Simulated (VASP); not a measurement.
Here is a VASP 6.6.1 calculation.

INCAR

```
PREC = Accurate ; ENCUT = 600
EDIFF = 1E-6 ; ISMEAR = -1
SIGMA = 0.05 ; LREAL = F
LASPH = T ; NELM = 200
ALGO = Normal ; ISIF = 2
LWAVE = F ; LCHARG = T
ISPIN = 2 ; MAGMOM = 4
LORBIT = 11 ; LMAXMIX = 4
GGA = PE ; LELF = T
LVHAR = T ; NBANDS = 14
GGA_COMPAT = F
```

KPOINTS

```
Automatic mesh
0
Gamma
  14 14 14
```

File POSCAR:

```
Fe
1.0
   -1.4450000000      1.4450000000      1.4450000000
    1.4450000000     -1.4450000000      1.4450000000
    1.4450000000      1.4450000000     -1.4450000000
Fe
1
Direct
    0.0000000000      0.0000000000      0.0000000000
```

Potentials or basis: VASP PAW PBE potentials, release 64 (Fe).

Command:

```bash
$ cat potpaw_PBE.64/Fe/POTCAR > POTCAR
$ mpirun -np 1 vasp_std > vasp.out
```

Question: Estimate the pressure.

Answer: -10.1 GPa.

Question: Estimate the site moments.

Answer: Fe +2.30 μB.

Caveat: the cell stands under tension.

Run time: the PBE single point behind this needed 33 s on one MPI rank of Intel Xeon 8481C. The host was shared with other jobs.
